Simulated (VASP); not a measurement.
# ReO2F2 in VASP: single point with PBE

Aim: the single point of ReO2F2 with PBE.

Program: VASP 6.6.1. These are calculated values, not measurements. Logs are shortened: lines on timing, memory, paths and dates and some standing lists are left out, and cuts for length are marked.

## (1) The cell of the first run

The cell holds a molecule in a box, 5 atoms: a = 12.010 Å, b = 12.010 Å, c = 10.940 Å, α = 90.00°, β = 90.00°, γ = 90.00°.

## (2) Single point, PBE, collinear spin

INCAR

```
PREC = Accurate
ENCUT = 520
EDIFF = 1E-7
ISMEAR = 0
SIGMA = 0.01
LREAL = False
LASPH = True
NELM = 150
ALGO = Normal
ISIF = 2
LWAVE = False
LCHARG = False
ISPIN = 2
MAGMOM = 1 0 0 0 0
LORBIT = 11
LMAXMIX = 4
GGA = PE
NBANDS = 28
```

KPOINTS

```
Automatic mesh
0
Gamma
  1 1 1
```

POSCAR

```
ReO2F2
1.0
   12.0100000000      0.0000000000      0.0000000000
    0.0000000000     12.0100000000      0.0000000000
    0.0000000000      0.0000000000     10.9400000000
Re O F
1 2 2
Direct
    0.5083788500      0.5083788500      0.5000950600
    0.6249808500      0.5033555400      0.5888555800
    0.5033555400      0.6249808500      0.4113345500
    0.3746877600      0.4783180700      0.5843281500
    0.4783180700      0.3746877600      0.4158619700
```

Potentials or basis: VASP PAW PBE potentials, release 64 (Re, O, F).

On the command line:

```sh
$ cat potpaw_PBE.64/Re/POTCAR potpaw_PBE.64/O/POTCAR potpaw_PBE.64/F/POTCAR > POTCAR
$ mpirun -np 1 vasp_gam > vasp.out
```

OUTCAR:

```text
PREC = Accurate
   ENCUT = 520
   EDIFF = 1E-7
   ISMEAR = 0
   LREAL = False
   LASPH = True
   NELM = 150
   ISIF = 2
   ISPIN = 2
   LORBIT = 11
   GGA = PE

 ion  position               nearest neighbor table
   1  0.508  0.508  0.500-   3 1.71   2 1.71   4 1.89   5 1.89
   2  0.625  0.503  0.589-   1 1.71
   3  0.503  0.625  0.411-   1 1.71
   4  0.375  0.478  0.584-   1 1.89
   5  0.478  0.375  0.416-   1 1.89

  LATTYP: Found a simple tetragonal cell.
 ALAT       =    12.0100000000
 C/A-ratio  =     0.9109075770

  Lattice vectors:

 A1 = (  12.0100000000,   0.0000000000,   0.0000000000)
 A2 = (   0.0000000000,  12.0100000000,   0.0000000000)
 A3 = (   0.0000000000,   0.0000000000,  10.9400000000)

Analysis of symmetry for initial positions (statically):
=====================================================================
 Subroutine PRICEL returns:
 Original cell was already a primitive cell.

 Routine SETGRP: Setting up the symmetry group for a
 simple tetragonal supercell.

 Subroutine GETGRP returns: Found  2 space group operations
 (whereof  1 operations were pure point group operations)
 out of a pool of 16 trial point group operations.

The static configuration has the point symmetry C_1 .
 The point group associated with its full space group is C_2 .

Analysis of symmetry for dynamics (positions and initial velocities):
=====================================================================
 Subroutine PRICEL returns:
 Original cell was already a primitive cell.

 Routine SETGRP: Setting up the symmetry group for a
 simple tetragonal supercell.

 Subroutine GETGRP returns: Found  2 space group operations
 (whereof  1 operations were pure point group operations)
 out of a pool of 16 trial point group operations.

The dynamic configuration has the point symmetry C_1 .
 The point group associated with its full space group is C_2 .

Analysis of structural, dynamic, and magnetic symmetry:
=====================================================================
 Subroutine PRICEL returns:
 Original cell was already a primitive cell.

 Routine SETGRP: Setting up the symmetry group for a
 simple tetragonal supercell.

 Subroutine GETGRP returns: Found  2 space group operations
 (whereof  1 operations were pure point group operations)
 out of a pool of 16 trial point group operations.

The overall configuration has the point symmetry C_1 .
 The point group associated with its full space group is C_2 .

 Subroutine INISYM returns: Found  2 space group operations
 (whereof  1 operations are pure point group operations),
 and found     1 'primitive' translations

----------------------------------------------------------------------------------------

                                     Primitive cell

  volume of cell :    1577.9867

  direct lattice vectors                    reciprocal lattice vectors
    12.010000000  0.000000000  0.000000000     0.083263947  0.000000000  0.000000000
     0.000000000 12.010000000  0.000000000     0.000000000  0.083263947  0.000000000
     0.000000000  0.000000000 10.940000000     0.000000000  0.000000000  0.091407678

  length of vectors
    12.010000000 12.010000000 10.940000000     0.083263947  0.083263947  0.091407678

  position of ions in fractional coordinates (direct lattice)
     0.508378850  0.508378850  0.500095060
     0.624980850  0.503355540  0.588855580
     0.503355540  0.624980850  0.411334550
     0.374687760  0.478318070  0.584328150
     0.478318070  0.374687760  0.415861970

  ion indices of the primitive-cell ions
   primitive index   ion index
                 1           1
                 2           2
                 3           3
                 4           4
                 5           5

----------------------------------------------------------------------------------------

 KPOINTS: Automatic mesh

Automatic generation of k-mesh.
 Grid dimensions read from file:
 generate k-points for:    1    1    1

 Generating k-lattice:

  Cartesian coordinates                     Fractional coordinates (reciprocal lattice)
     0.083263947  0.000000000  0.000000000     1.000000000  0.000000000  0.000000000
     0.000000000  0.083263947  0.000000000     0.000000000  1.000000000  0.000000000
     0.000000000  0.000000000  0.091407678     0.000000000  0.000000000  1.000000000

  Length of vectors
     0.083263947  0.083263947  0.091407678

  Shift w.r.t. Gamma in fractional coordinates (k-lattice)
     0.000000000  0.000000000  0.000000000

 Subroutine IBZKPT returns following result:
 ===========================================

 Found      1 irreducible k-points:

 Following reciprocal coordinates:
            Coordinates               Weight
  0.000000  0.000000  0.000000      1.000000
   k-points           NKPTS =      1   k-points in BZ     NKDIM =      1   number of bands    NBANDS=     28
   number of dos      NEDOS =    301   number of ions     NIONS =      5
   total plane-waves  NPLWV = 680400
   dimension x,y,z NGX =    90 NGY =   90 NGZ =   84
   dimension x,y,z NGXF=   180 NGYF=  180 NGZF=  168
   ions per type =               1   2   2
   NGX,Y,Z   is equivalent  to a cutoff of  12.46, 12.46, 12.76 a.u.
   NGXF,Y,Z  is equivalent  to a cutoff of  24.92, 24.92, 25.53 a.u.
 SYSTEM =  unknown system
   PREC   = accura    normal or accurate (medium, high low for compatibility)
   ISTART =      0    job   : 0-new  1-cont  2-samecut
   ICHARG =      2    charge: 1-file 2-atom 10-const
   ISPIN  =      2    spin polarized calculation?
   LNONCOLLINEAR =      F non collinear calculations
   LSORBIT =      F    spin-orbit coupling
   LASPH  =      T    aspherical Exc in radial PAW
   ENCUT  =  520.0 eV  38.22 Ry    6.18 a.u.  22.33 22.33 20.34*2*pi/ulx,y,z
   NELM   =    150;   NELMIN=  2; NELMDL= -5     # of ELM steps
   EDIFF  = 0.1E-06   stopping-criterion for ELM
   LREAL  =      F    real-space projection
   EDIFFG = 0.1E-05   stopping-criterion for IOM
   NSW    =      0    number of steps for IOM
   IBRION =     -1    ionic relax: 0-MD 1-quasi-New 2-CG
   NFREE  =      0    steps in history (QN), initial steepest desc. (CG)
   ISIF   =      2    stress and relaxation
   ISYM   =      2    0-nonsym 1-usesym 2-fastsym
   POTIM  = 0.5000    time-step for ionic-motion
   TEBEG  =    0.0;   TEEND  =   0.0 temperature during run
   PSTRESS=    0.0 pullay stress
   NELECT =      33.0000    total number of electrons
   NUPDOWN=      -1.0000    fix difference up-down
   EMIN   =  10.00;   EMAX   =-10.00  energy-range for DOS
   EFERMI =   0.00;   METHOD = LEGACY
   ISMEAR =     0;   SIGMA  =   0.01  broadening in eV -4-tet -1-fermi 0-gaus
   EFERMI_NEDOS =   21; number of points for ismear=-14 and -15
   IALGO  =     38    algorithm
   IMIX   =      4    mixing-type and parameters
     AMIX     =   0.40;   BMIX     =  1.00
     AMIX_MAG =   1.60;   BMIX_MAG =  1.00
  volume/ion in A,a.u.               =     315.60      2129.76
  Fermi-wavevector in a.u.,A,eV,Ry     =   0.451037  0.852335  2.767887  0.203434
  Thomas-Fermi vector in A             =   1.432055
   LORBIT       =     11    0 simple, 1 ext, 2 COOP (PROOUT), +10 PAW based schemes
   GGA     = PE    functional components
   LHFCALC =     F    Hartree Fock is set to
   AEXX    =    0.0000 exact exchange contribution
   IVDW    =     0    specifies the selected vdW correction
   LEPSILON=     F    determine dielectric tensor
   LRPA    =     F    only Hartree local field effects (RPA)
 spin polarized calculation
 Gauss-broadening in eV      SIGMA  =   0.01
  energy-cutoff  :      520.00
  volume of cell :     1577.99
 maximum number of plane-waves:     21275
 NGX is ok and might be reduce to    90

 number of electron      33.0000014 magnetization       0.9999999

 Free energy of the ion-electron system (eV)
  ---------------------------------------------------
  ext. energy  EPLUGINS =         0.00000000
  ---------------------------------------------------
  free energy    TOTEN  =       -33.88974734 eV

  energy without entropy =      -33.88974734  energy(sigma->0) =      -33.88974734

 E-fermi :  -5.9641     XC(G=0):  -0.8295

 val. band max:       -6.0270798786   @ k =   0.0000   0.0000   0.0000
 cond. band min:      -4.8847101440   @ k =   0.0000   0.0000   0.0000
 fundamental gap:      1.1423697346
 Fermi energy:        -5.9640812284

 spin component 1

 k-point     1 :       0.0000    0.0000    0.0000
  band No.  band energies     occupation
      1     -29.7371      1.00000
      2     -29.5751      1.00000
      3     -24.8008      1.00000
      4     -24.4528      1.00000
      5     -12.7324      1.00000
      6     -12.7256      1.00000
[... 20 lines left out ...]
     27       1.0479      0.00000
     28       1.1347      0.00000
 Fermi energy:        -5.9640812284

 spin component 2

 k-point     1 :       0.0000    0.0000    0.0000
  band No.  band energies     occupation
      1     -29.5938      1.00000
      2     -29.4332      1.00000
      3     -24.7992      1.00000
      4     -24.4555      1.00000
      5     -12.5928      1.00000
      6     -12.5887      1.00000
[... 20 lines left out ...]
     27       1.0747      0.00000
     28       1.1570      0.00000

------------------------ aborting loop because EDIFF is reached ----------------------------------------

  FORCE on cell =-STRESS in cart. coord.  units (eV):
  Direction    XX          YY          ZZ          XY          YZ          ZX
  --------------------------------------------------------------------------------------
  -------------------------------------------------------------------------------------
  Total        0.4976601      0.4976601      0.4565035      0.0343036     -0.1365361      0.1365480
  in kB        0.5052893      0.5052893      0.4635018      0.0348295     -0.1386292      0.1386413
  external PRESSURE =       0.4913601 kB  Pullay stress =       0.0000000 kB

 VOLUME and BASIS-vectors are now :
 -----------------------------------------------------------------------------
  energy-cutoff  :      520.00
  volume of cell :     1577.99
      direct lattice vectors                 reciprocal lattice vectors
    12.010000000  0.000000000  0.000000000     0.083263947  0.000000000  0.000000000
     0.000000000 12.010000000  0.000000000     0.000000000  0.083263947  0.000000000
     0.000000000  0.000000000 10.940000000     0.000000000  0.000000000  0.091407678

 POSITION                                       TOTAL-FORCE (eV/Angst)
 -----------------------------------------------------------------------------------
      6.10563      6.10563      5.47104        -0.078112     -0.078112      0.000000
      7.50602      6.04530      6.44208         0.267825     -0.017032      0.195566
      6.04530      7.50602      4.50000        -0.017032      0.267825     -0.195566
      4.50000      5.74460      6.39255        -0.163357     -0.009324      0.121144
      5.74460      4.50000      4.54953        -0.009324     -0.163357     -0.121144
 -----------------------------------------------------------------------------------
    total drift:                                0.000713      0.000695     -0.000119

  FREE ENERGIE OF THE ION-ELECTRON SYSTEM (eV)
  ---------------------------------------------------
  free  energy   TOTEN  =       -33.8897473414 eV

  energy  without entropy=      -33.8897473414  energy(sigma->0) =      -33.88974734

 total charge

# of ion       s       p       d       tot
------------------------------------------
    1        0.675   0.855   4.879   6.408
    2        1.602   3.337   0.000   4.938
    3        1.602   3.337   0.000   4.938
    4        1.748   4.297   0.000   6.045
    5        1.748   4.297   0.000   6.045
--------------------------------------------------
tot          7.374  16.122   4.879  28.374

 magnetization (x)

# of ion       s       p       d       tot
------------------------------------------
    1        0.067   0.029   0.646   0.742
    2        0.000  -0.009   0.000  -0.009
    3        0.000  -0.009   0.000  -0.009
    4        0.001   0.073   0.000   0.074
    5        0.001   0.073   0.000   0.074
--------------------------------------------------
tot          0.070   0.157   0.646   0.873
```

Run time: 7.3 min. Hardware: 1 thread of Intel Xeon 8481C, shared host; peak memory 1.6 GiB.

What came out:

```yaml
Free_energy: -33.8897 eV
Largest_force: 0.332 eV/Å
Gap_between_the_frontier_levels: 1.14 eV
Net_moment: 1.00 μB per cell
Site_moments: Re +0.74; O -0.01; F +0.07 μB
Valence_electrons_inside_the_program's_atomic_spheres: Re 6.41; O 4.94; F 6.04
```

Forces on the atoms (eV/Å):
```
Re  -0.078 -0.078  0.000
O    0.268 -0.017  0.196
O   -0.017  0.268 -0.196
F   -0.163 -0.009  0.121
F   -0.009 -0.163 -0.121
```

Caveat: spin-orbit coupling is left out, which moves the levels of the heavy elements.
